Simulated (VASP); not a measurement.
# Rh (P6_3/mmc) in VASP: relaxation of cell and atoms with PBEsol

Aim: the relaxation of cell and atoms of Rh with PBEsol.

All numbers are computed with VASP 6.6.1; they aren't measurements. Logs are shortened: lines on timing, memory, paths and dates and some standing lists are left out, and cuts for length are marked.

## 1. The cell of the first run

Symmetry: P6_3/mmc, No. 194, hexagonal system. The conventional cell has a = 2.661 Å, b = 2.661 Å, c = 8.633 Å, α = 90.00°, β = 90.00°, γ = 120.00°. Rh (site symmetry -3m) has 12 Rh at 2.65 to 2.66 Å within 3.5 Å. Within 3.5 Å of Rh (site symmetry -6m2) lie 12 Rh at 2.65 to 2.66 Å.

This isn't the form of Rh at room conditions, which is fcc.

## 2. Relaxation of cell and atoms, PBEsol

Input file INCAR:

```
PREC = Accurate ; ENCUT = 600
EDIFF = 1E-7 ; ISMEAR = 0
SIGMA = 0.1 ; LREAL = F
LASPH = T ; NELM = 60
ALGO = Fast ; ISIF = 3
LWAVE = F ; LCHARG = F
GGA = PS ; IBRION = 2
NSW = 80 ; EDIFFG = -0.01
```

Input file KPOINTS:

```
Automatic mesh
0
Gamma
  18 18 6
```

Input file POSCAR:

```
Rh
1.0
    2.6612180012      0.0000000000      0.0000000000
   -1.3306090006      2.3046823940      0.0000000000
    0.0000000000      0.0000000000      8.6331387912
Rh
4
Direct
    0.0000000000      0.0000000000      0.0000000000
    0.3333333333      0.6666666667      0.2500000000
    0.0000000000      0.0000000000      0.5000000000
    0.6666666667      0.3333333333      0.7500000000
```

Potentials or basis: VASP PAW PBE potentials, release 64 (Rh_pv).

Command:

```console
> cat potpaw_PBE.64/Rh_pv/POTCAR > POTCAR
> mpirun -np 1 vasp_std > vasp.out
```

OUTCAR:

```text
PREC = Accurate
   ENCUT = 600
   EDIFF = 1E-7
   ISMEAR = 0
   LREAL = F
   LASPH = T
   NELM = 60
   ISIF = 3
   GGA = PS
   IBRION = 2
   NSW = 80
   EDIFFG = -0.01

 ion  position               nearest neighbor table
   1  0.000  0.000  0.000-   2 2.65   4 2.65   2 2.65   4 2.65   4 2.65   2 2.65
   2  0.333  0.667  0.250-   1 2.65   3 2.65   1 2.65   3 2.65   1 2.65   3 2.65
   3  0.000  0.000  0.500-   2 2.65   4 2.65   2 2.65   4 2.65   4 2.65   2 2.65
   4  0.667  0.333  0.750-   1 2.65   3 2.65   1 2.65   3 2.65   1 2.65   3 2.65

  LATTYP: Found a hexagonal cell.
 ALAT       =     2.6612180012
 C/A-ratio  =     3.2440554616

  Lattice vectors:

 A1 = (   2.6612180012,   0.0000000000,   0.0000000000)
 A2 = (  -1.3306090006,   2.3046823940,   0.0000000000)
 A3 = (   0.0000000000,   0.0000000000,   8.6331387912)

Analysis of symmetry for initial positions (statically):
=====================================================================
 Subroutine PRICEL returns:
 Original cell was already a primitive cell.

 Routine SETGRP: Setting up the symmetry group for a
 hexagonal supercell.

 Subroutine GETGRP returns: Found 24 space group operations
 (whereof 12 operations were pure point group operations)
 out of a pool of 24 trial point group operations.

The static configuration has the point symmetry D_3d.
 The point group associated with its full space group is D_6h.

Analysis of symmetry for dynamics (positions and initial velocities):
=====================================================================
 Subroutine PRICEL returns:
 Original cell was already a primitive cell.

 Routine SETGRP: Setting up the symmetry group for a
 hexagonal supercell.

 Subroutine GETGRP returns: Found 24 space group operations
 (whereof 12 operations were pure point group operations)
 out of a pool of 24 trial point group operations.

The dynamic configuration has the point symmetry D_3d.
 The point group associated with its full space group is D_6h.

 Subroutine INISYM returns: Found 24 space group operations
 (whereof 12 operations are pure point group operations),
 and found     1 'primitive' translations

----------------------------------------------------------------------------------------

                                     Primitive cell

  volume of cell :      52.9493

  direct lattice vectors                    reciprocal lattice vectors
     2.661218001  0.000000000  0.000000000     0.375767787  0.216949633  0.000000000
    -1.330609001  2.304682394  0.000000000     0.000000000  0.433899266  0.000000000
     0.000000000  0.000000000  8.633138791     0.000000000  0.000000000  0.115832726

  length of vectors
     2.661218001  2.661218001  8.633138791     0.433899266  0.433899266  0.115832726

  position of ions in fractional coordinates (direct lattice)
     0.000000000  0.000000000  0.000000000
     0.333333333  0.666666667  0.250000000
     0.000000000  0.000000000  0.500000000
     0.666666667  0.333333333  0.750000000

  ion indices of the primitive-cell ions
   primitive index   ion index
                 1           1
                 2           2
                 3           3
                 4           4

----------------------------------------------------------------------------------------

 KPOINTS: Automatic mesh

Automatic generation of k-mesh.
 Grid dimensions read from file:
 generate k-points for:   18   18    6

 Generating k-lattice:

  Cartesian coordinates                     Fractional coordinates (reciprocal lattice)
     0.020875988  0.012052757  0.000000000     0.055555556  0.000000000  0.000000000
     0.000000000  0.024105515  0.000000000     0.000000000  0.055555556  0.000000000
     0.000000000  0.000000000  0.019305454     0.000000000  0.000000000  0.166666667

  Length of vectors
     0.024105515  0.024105515  0.019305454

  Shift w.r.t. Gamma in fractional coordinates (k-lattice)
     0.000000000  0.000000000  0.000000000

 Subroutine IBZKPT returns following result:
 ===========================================

 Found    148 irreducible k-points:

 Following reciprocal coordinates:
            Coordinates               Weight
  0.000000  0.000000  0.000000      1.000000
  0.055556 -0.000000  0.000000      6.000000
  0.111111 -0.000000  0.000000      6.000000
  0.166667  0.000000  0.000000      6.000000
  0.222222 -0.000000  0.000000      6.000000
  0.277778 -0.000000  0.000000      6.000000
[... 16 lines left out ...]
  0.333333  0.111111  0.000000     12.000000
  0.388889  0.111111  0.000000     12.000000
 [... further k-points ...]
   k-points           NKPTS =    148   k-points in BZ     NKDIM =    148   number of bands    NBANDS=     36
   number of dos      NEDOS =    301   number of ions     NIONS =      4
   total plane-waves  NPLWV =  40320
   dimension x,y,z NGX =    24 NGY =   24 NGZ =   70
   dimension x,y,z NGXF=    48 NGYF=   48 NGZF=  140
   ions per type =               4
   NGX,Y,Z   is equivalent  to a cutoff of  14.99, 14.99, 13.48 a.u.
   NGXF,Y,Z  is equivalent  to a cutoff of  29.99, 29.99, 26.96 a.u.
 SYSTEM =  unknown system
   PREC   = accura    normal or accurate (medium, high low for compatibility)
   ISTART =      0    job   : 0-new  1-cont  2-samecut
   ICHARG =      2    charge: 1-file 2-atom 10-const
   ISPIN  =      1    spin polarized calculation?
   LNONCOLLINEAR =      F non collinear calculations
   LSORBIT =      F    spin-orbit coupling
   LASPH  =      T    aspherical Exc in radial PAW
   ENCUT  =  600.0 eV  44.10 Ry    6.64 a.u.   5.32  5.32 17.24*2*pi/ulx,y,z
   NELM   =     60;   NELMIN=  2; NELMDL= -5     # of ELM steps
   EDIFF  = 0.1E-06   stopping-criterion for ELM
   LREAL  =      F    real-space projection
   EDIFFG = -.1E-01   stopping-criterion for IOM
   NSW    =     80    number of steps for IOM
   IBRION =      2    ionic relax: 0-MD 1-quasi-New 2-CG
   NFREE  =      1    steps in history (QN), initial steepest desc. (CG)
   ISIF   =      3    stress and relaxation
   ISYM   =      2    0-nonsym 1-usesym 2-fastsym
   POTIM  = 0.5000    time-step for ionic-motion
   TEBEG  =    0.0;   TEEND  =   0.0 temperature during run
   PSTRESS=    0.0 pullay stress
   NELECT =      60.0000    total number of electrons
   NUPDOWN=      -1.0000    fix difference up-down
   EMIN   =  10.00;   EMAX   =-10.00  energy-range for DOS
   EFERMI =   0.00;   METHOD = LEGACY
   ISMEAR =     0;   SIGMA  =   0.10  broadening in eV -4-tet -1-fermi 0-gaus
   EFERMI_NEDOS =   21; number of points for ismear=-14 and -15
   IALGO  =     68    algorithm
   IMIX   =      4    mixing-type and parameters
     AMIX     =   0.40;   BMIX     =  1.00
     AMIX_MAG =   1.60;   BMIX_MAG =  1.00
  volume/ion in A,a.u.               =      13.24        89.33
  Fermi-wavevector in a.u.,A,eV,Ry     =   1.706758  3.225304 39.634061  2.913021
  Thomas-Fermi vector in A             =   2.785735
   LORBIT       =      0    0 simple, 1 ext, 2 COOP (PROOUT), +10 PAW based schemes
   GGA     = PS    functional components
   LHFCALC =     F    Hartree Fock is set to
   AEXX    =    0.0000 exact exchange contribution
   IVDW    =     0    specifies the selected vdW correction
   LEPSILON=     F    determine dielectric tensor
   LRPA    =     F    only Hartree local field effects (RPA)
 conjugate gradient relaxation of ions
 non-spin polarized calculation
 RMM-DIIS sequential band-by-band and
 Gauss-broadening in eV      SIGMA  =   0.10
  energy-cutoff  :      600.00
  volume of cell :       52.95
 maximum number of plane-waves:      1810
 NGX is ok and might be reduce to    24
   NGX = 11   NGY = 11   NGZ = 35

--------------------------------------- Ionic step        1  -------------------------------------------

 number of electron      60.0000006 magnetization

 Free energy of the ion-electron system (eV)
  ---------------------------------------------------
  ext. energy  EPLUGINS =         0.00000000
  ---------------------------------------------------
  free energy    TOTEN  =       -32.46113933 eV

  energy without entropy =      -32.43353330  energy(sigma->0) =      -32.44733631

------------------------ aborting loop because EDIFF is reached ----------------------------------------

  FORCE on cell =-STRESS in cart. coord.  units (eV):
  Direction    XX          YY          ZZ          XY          YZ          ZX
  --------------------------------------------------------------------------------------
  -------------------------------------------------------------------------------------
  Total        1.9173713      1.9173713      2.6293076      0.0000000      0.0000000      0.0000000
  in kB       58.0171711     58.0171710     79.5594398      0.0000000      0.0000000      0.0000000
  external PRESSURE =      65.1979273 kB  Pullay stress =       0.0000000 kB

 VOLUME and BASIS-vectors are now :
 -----------------------------------------------------------------------------
  energy-cutoff  :      600.00
  volume of cell :       52.95
      direct lattice vectors                 reciprocal lattice vectors
     2.661218001  0.000000000  0.000000000     0.375767787  0.216949633  0.000000000
    -1.330609001  2.304682394  0.000000000     0.000000000  0.433899266  0.000000000
     0.000000000  0.000000000  8.633138791     0.000000000  0.000000000  0.115832726
[... 153 lines left out ...]
 POSITION                                       TOTAL-FORCE (eV/Angst)
 -----------------------------------------------------------------------------------
      0.00000      0.00000      0.00000        -0.000000      0.000000     -0.000000
     -0.00000      1.54394      2.18223        -0.000000      0.000000      0.000000
      0.00000      0.00000      4.36447        -0.000000      0.000000     -0.000000
      1.33709      0.77197      6.54670         0.000000      0.000000      0.000000
 -----------------------------------------------------------------------------------
    total drift:                               -0.000000      0.000000      0.000000

  FREE ENERGIE OF THE ION-ELECTRON SYSTEM (eV)
  ---------------------------------------------------
  free  energy   TOTEN  =       -32.4845343176 eV

  energy  without entropy=      -32.4561709139  energy(sigma->0) =      -32.47035262

--------------------------------------- Ionic step        6  -------------------------------------------

 number of electron      59.9999989 magnetization

 Free energy of the ion-electron system (eV)
  ---------------------------------------------------
  ext. energy  EPLUGINS =         0.00000000
  ---------------------------------------------------
  free energy    TOTEN  =       -32.48456419 eV

  energy without entropy =      -32.45617830  energy(sigma->0) =      -32.47037125

 E-fermi :  12.1014     XC(G=0): -14.3277

 val. band max:       12.0941899985   @ k =   0.2222   0.1667   0.3333
 cond. band min:      12.1085491386   @ k =   0.2778   0.1111   0.0000
 fundamental gap:      0.0143591401
 Fermi energy:        12.1013501796

 k-point     1 :       0.0000    0.0000    0.0000
  band No.  band energies     occupation
      1     -35.0707      2.00000
      2     -34.6906      2.00000
      3     -34.6822      2.00000
      4     -34.3966      2.00000
      5     -34.3966      2.00000
      6     -34.3537      2.00000
[... 925 lines left out ...]
     35      15.9103      0.00000
     36      18.7279      0.00000

 [... further k-points ...]

------------------------ aborting loop because EDIFF is reached ----------------------------------------

  FORCE on cell =-STRESS in cart. coord.  units (eV):
  Direction    XX          YY          ZZ          XY          YZ          ZX
  --------------------------------------------------------------------------------------
  -------------------------------------------------------------------------------------
  Total       -0.0005341     -0.0005341     -0.0022768      0.0000000     -0.0000000      0.0000000
  in kB       -0.0158276     -0.0158276     -0.0674708      0.0000000     -0.0000000      0.0000000
  external PRESSURE =      -0.0330420 kB  Pullay stress =       0.0000000 kB

 VOLUME and BASIS-vectors are now :
 -----------------------------------------------------------------------------
  energy-cutoff  :      600.00
  volume of cell :       54.06
      direct lattice vectors                 reciprocal lattice vectors
     2.675007239  0.000000000 -0.000000000     0.373830764  0.215831292 -0.000000000
    -1.337503619  2.316624224  0.000000000     0.000000000  0.431662585  0.000000000
     0.000000000  0.000000000  8.724313801     0.000000000  0.000000000  0.114622195

 POSITION                                       TOTAL-FORCE (eV/Angst)
 -----------------------------------------------------------------------------------
      0.00000      0.00000      0.00000         0.000000      0.000000     -0.000000
     -0.00000      1.54442      2.18108        -0.000000     -0.000000     -0.000000
      0.00000      0.00000      4.36216         0.000000      0.000000     -0.000000
      1.33750      0.77221      6.54324         0.000000      0.000000      0.000000
 -----------------------------------------------------------------------------------
    total drift:                               -0.000000      0.000000      0.000000

  FREE ENERGIE OF THE ION-ELECTRON SYSTEM (eV)
  ---------------------------------------------------
  free  energy   TOTEN  =       -32.4845641947 eV

  energy  without entropy=      -32.4561782978  energy(sigma->0) =      -32.47037125

 reached required accuracy - stopping structural energy minimisation
```

Run time: 9.6 min. Hardware: 1 thread of Intel Xeon 6975P-C (Granite Rapids), shared host; peak memory 0.38 GiB.

Results:

| Quantity | Value |
| --- | --- |
| Free energy | -32.4846 eV |
| Relaxed volume | 13.52 Å³/atom |
| Relaxed cell | a = 2.675 Å, b = 2.675 Å, c = 8.724 Å, α = 90.00°, β = 90.00°, γ = 120.00° |
| Space group after relaxing (to 0.1 Å) | P6_3/mmc (No. 194) |
| Energy gained by relaxing | 5.9 meV/atom |
| Ionic steps | 6 |
| Pressure after relaxing | 0.0 GPa |
| Band gap on the k mesh | zero (bands 30 and 31 overlap by 2.06 eV) |

Step by step:
```csv
step,energy change (eV),largest force (eV/Å),pressure (GPa),volume (Å³)
1,0.0000,0.0000,6.52,52.95
2,0.1248,0.0000,-14.36,57.18
3,-0.0230,0.0000,-0.24,54.11
4,-0.0231,0.0000,-0.09,54.08
5,-0.0234,0.0000,0.03,54.06
6,-0.0234,0.0000,0.00,54.06
```

Final structure:
```yaml
crystal:
  lattice:
    - [2.67501, 0.00000, 0.00000]
    - [-1.33750, 2.31662, 0.00000]
    - [0.00000, 0.00000, 8.72431]
  atoms:
    - { symbol: Rh, position: [0.00000, 0.00000, 0.00000] }
    - { symbol: Rh, position: [0.33333, 0.66667, 0.25000] }
    - { symbol: Rh, position: [0.00000, 0.00000, 0.50000] }
    - { symbol: Rh, position: [0.66667, 0.33333, 0.75000] }
```

Levels at points of the mesh, in eV from the Fermi level:
| k point | band 27 | band 28 | band 29 | band 30 | band 31 | band 32 | band 33 | band 34 |
| --- | --- | --- | --- | --- | --- | --- | --- | --- |
| (0.00, 0.00, 0.00) | -2.72 | -1.49 | -1.49 | -0.89 | -0.89 | -0.36 | -0.36 | 0.44 |
| (0.50, 0.00, 0.00) | 0.57 | 0.62 | 0.67 | 0.85 | 0.86 | 0.89 | 1.15 | 2.21 |
| (0.00, 0.00, 0.50) | -1.23 | -1.23 | -1.17 | -1.17 | -1.17 | -1.17 | 0.08 | 0.08 |
| (0.50, 0.00, 0.50) | -0.12 | -0.12 | 0.60 | 0.60 | 0.83 | 0.83 | 2.87 | 2.87 |

Caveat: the highest band is partly filled, so the run has too few bands; the PAW data sets were made with another functional, which shifts forces and pressure a little.
